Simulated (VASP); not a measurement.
Here is a VASP 6.6.1 calculation.

Contents of INCAR:

```
SYSTEM = Li5NbO5
ALGO = Normal ; EDIFF = 1E-6
ENCUT = 750 ; GGA_COMPAT = .FALSE.
ISIF = 2 ; ISMEAR = 0
LASPH = .TRUE. ; LCHARG = .FALSE.
LREAL = .FALSE. ; LWAVE = .FALSE.
NBANDS = 40 ; NELM = 120
PREC = Accurate ; SIGMA = 0.05
```

KPOINTS

```
k-points
0
G
  6 6 4
  0 0 0
```

POSCAR

```
Li5NbO5
1.0
    4.6424702133     -1.9413072272      0.0016951997
    4.6424702133      1.9413072272      0.0016951997
   -1.7919024539      0.0000000000      5.2781480157
Li Nb O
5 1 5
Direct
    0.7109411516      0.7109411516      0.3440026628
    0.6906897028      0.6906897028      0.8611561737
    0.0000000000      0.0000000000      0.5000000000
    0.3093102972      0.3093102972      0.1388438263
    0.2890588484      0.2890588484      0.6559973372
    0.0000000000      0.0000000000      0.0000000000
    0.8351577270      0.8351577270      0.1652544926
    0.8410908504      0.8410908504      0.6794328431
    0.5000000000      0.5000000000      0.0000000000
    0.1589091496      0.1589091496      0.3205671569
    0.1648422730      0.1648422730      0.8347455074
```

Potentials or basis: VASP PAW LDA potentials, release 64 (Li_sv, Nb_sv, O).

Command:

```bash
$ cat potpaw_LDA.64/Li_sv/POTCAR potpaw_LDA.64/Nb_sv/POTCAR potpaw_LDA.64/O/POTCAR > POTCAR
$ mpirun -np 1 vasp_std > vasp.out
```

Problem. Predict the pressure.

Solution. 8.4 GPa.

Problem. What does it give for the band gap on the k mesh?

Solution. 2.88 eV (least direct gap 2.90 eV).

Problem. Estimate the largest force.

Solution. 2.330 eV/Å.

Forces in eV/Å, atoms in the order of the input:
```
Li  -0.451  0.000  0.146
Li  -0.102  0.000 -0.262
Li   0.000  0.000  0.000
Li   0.102  0.000  0.262
Li   0.451  0.000 -0.146
Nb   0.000  0.000  0.000
O    2.297  0.000  0.391
O    0.203  0.000 -0.757
O    0.000  0.000  0.000
O   -0.203  0.000  0.757
O   -2.297  0.000 -0.391
```

Caveat: the cell differs from its parent crystal (atoms shifted along a free coordinate); the stress differs along the axes, from 3 to 12 GPa; forces of over 1 eV/Å act on the atoms, so gaps and moduli don't describe the material at rest. A k mesh can miss the band edges.

Cost: the LDA single point behind this (11 atoms in its input) took 12 min (wall time) on one MPI rank of virtual AMD Turin. The host was shared with other jobs.
